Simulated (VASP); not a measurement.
A run of VASP 6.6.1 is set up as follows.

The input INCAR:

```
  PREC = Accurate
  ENCUT = 520
  EDIFF = 1E-6
  ISMEAR = 0
  SIGMA = 0.1
  LREAL = False
  LASPH = True
  NELM = 150
  ALGO = Normal
  ISIF = 2
  LWAVE = False
  LCHARG = False
  ISPIN = 2
  MAGMOM = 0 1 0 0 0 0 0 0 0 0 0 0 0 0
  LORBIT = 11
  LMAXMIX = 4
  GGA = PE
  NBANDS = 54
```

File KPOINTS:

```
regular mesh
0
Gamma
  4 4 4
```

File POSCAR:

```
IrPdC6N6
1.0
    0.0000000000      5.1170000000      5.1170000000
    5.1170000000      0.0000000000      5.1170000000
    5.1170000000      5.1170000000      0.0000000000
Pd Ir C N
1 1 6 6
Direct
    0.5000000000      0.5000000000      0.5000000000
    0.0000000000      0.0000000000      0.0000000000
    0.8126832100      0.1873167900      0.1873167900
    0.1873167900      0.8126832100      0.1873167900
    0.1873167900      0.1873167900      0.8126832100
    0.1873167900      0.8126832100      0.8126832100
    0.8126832100      0.1873167900      0.8126832100
    0.8126832100      0.8126832100      0.1873167900
    0.6983584100      0.3016415900      0.3016415900
    0.3016415900      0.6983584100      0.3016415900
    0.3016415900      0.3016415900      0.6983584100
    0.3016415900      0.6983584100      0.6983584100
    0.6983584100      0.3016415900      0.6983584100
    0.6983584100      0.6983584100      0.3016415900
```

Potentials or basis: VASP PAW PBE potentials, release 64 (Pd, Ir, C, N).

The run is started by

```bash
$ cat potpaw_PBE.64/Pd/POTCAR potpaw_PBE.64/Ir/POTCAR potpaw_PBE.64/C/POTCAR potpaw_PBE.64/N/POTCAR > POTCAR
$ mpirun -np 1 vasp_std > vasp.out
```

(1) What does it give for the site moments?

(2) What does it give for the band gap on the k mesh?

(3) Estimate the net moment.

(4) Predict the pressure.

Results:

(1) Pd +0.60; Ir +0.01; C +0.00; N +0.06 μB.

(2) zero (filled and empty bands overlap).

(3) 1.00 μB per cell.

(4) 7.1 GPa.

Caveat: the cell stands under pressure; spin-orbit coupling is left out, which moves the levels of the heavy elements; forces of over 1 eV/Å act on the atoms, so gaps and moduli don't describe the material at rest.

Timing: the PBE single point behind this (14 atoms in its input) took 7.7 min of wall time on one MPI rank of Intel Xeon Platinum 8259CL (Skylake/Cascade Lake). The host was shared, so the time is rough.
